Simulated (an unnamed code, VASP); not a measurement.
**One calculation of C, two programs**

Contents of INCAR:

```
  PREC = Accurate
  ENCUT = 520
  EDIFF = 1E-6
  ISMEAR = 0
  SIGMA = 0.05
  LREAL = F
  LASPH = T
  NELM = 60
  ALGO = Normal
  ISIF = 2
  LWAVE = F
  LCHARG = F
  GGA = CA
  NBANDS = 26
```

File KPOINTS:

```
regular mesh
0
Gamma
  12 12 4
```

The input POSCAR:

```
C
1.0
    2.5186290723      0.0000000000      0.0000000000
   -1.2593145361      2.1811967593      0.0000000000
    0.0000000000      0.0000000000      8.0228736867
C
8
Direct
    0.0000000000      0.0000000000      0.0885539126
    0.0000000000      0.0000000000      0.5885539126
    0.0000000000      0.0000000000      0.4114460874
    0.0000000000      0.0000000000      0.9114460874
    0.3333333333      0.6666666667      0.1589518456
    0.6666666667      0.3333333333      0.6589518456
    0.3333333333      0.6666666667      0.3410481544
    0.6666666667      0.3333333333      0.8410481544
```

Input for the unnamed code:

```yaml
crystal:
  lattice:
    - [2.5186290723, 0.0, 0.0]
    - [-1.2593145361, 2.1811967593, 0.0]
    - [0.0, 0.0, 8.0228736867]
  atoms:
    - { symbol: C, position: [0.0, 0.0, 0.0885539126] }
    - { symbol: C, position: [0.0, 0.0, 0.5885539126] }
    - { symbol: C, position: [0.0, 0.0, 0.4114460874] }
    - { symbol: C, position: [0.0, 0.0, 0.9114460874] }
    - { symbol: C, position: [0.3333333333, 0.6666666667, 0.1589518456] }
    - { symbol: C, position: [0.6666666667, 0.3333333333, 0.6589518456] }
    - { symbol: C, position: [0.3333333333, 0.6666666667, 0.3410481544] }
    - { symbol: C, position: [0.6666666667, 0.3333333333, 0.8410481544] }
basis:
  ecutwfc: 520.0
kpoints:
  mp_grid: { grid: [12, 12, 4] }
hamiltonian:
  xc: lda
  pseudopotentials: { kind: paw, paw: { folder: soft_1 } }
scf:
  occupations: { method: gaussian, width: 0.05 }
output:
  forces: true
  stress: true
  eigenvalues: true
  write_density: true
  write_potential: true
  elf: true
  volumetric_format: npy
```

Change from the starting cell: mode 21 frozen in at -0.036 Å, strain +e along z and -e/2 along x and y -0.0233.

Alike in both runs: task single point; functional LDA; k mesh 12 × 12 × 4; occupations gaussian, width 0.05 eV; no spin polarisation.

|  | VASP | unnamed code |
| --- | --- | --- |
| version | VASP 6.6.1 | unnamed code |
| potentials or method | VASP PAW LDA potentials, release 64 (C), cutoff 520 eV | scalar-relativistic, plane waves, PAW |
| valence electrons in the cell | 32 | 32 |

|  | VASP | unnamed code | unnamed code less VASP |
| --- | --- | --- | --- |
| gap on the k mesh at the Fermi level (eV) | 3.63 | 3.65 | +0.012 |
| least direct gap on the mesh (eV) | 3.83 | 3.84 | +0.001 |
| pressure (GPa) | 6.1 | 4.4 | -1.69 |
| traceless stress, the component that is largest in VASP (GPa) | 40.29 | 39.87 | -0.416 |
| rms of the force components (eV/Å) | 1.848 | 1.836 | -0.0124 |

LDA's correlation is that of Perdew and Zunger in VASP and of Perdew and Wang (1992) in the unnamed code. Atom by atom the forces differ by 0.012 eV/Å (rms over components).

Run times:

|  | unnamed code | VASP |
| --- | --- | --- |
| wall time | 6.2 s | not given |
| run on | 2 threads | 1 core |
| processor | Arm Neoverse N1 | Intel Xeon Platinum 8259CL (Skylake/Cascade Lake) |
| launch command | `dft run input.yaml --threads 2 --pin off --max-ram 4096MiB --backend cpu --events-out ev --progress --plain --runs-dir out` | `mpirun -np 1 vasp_std > vasp.out` |

Each time is that of a single run on a host shared with other jobs, which can slow it. A time includes anything else that the run computed. The unnamed code was a development build. These times show the scale of the cost.
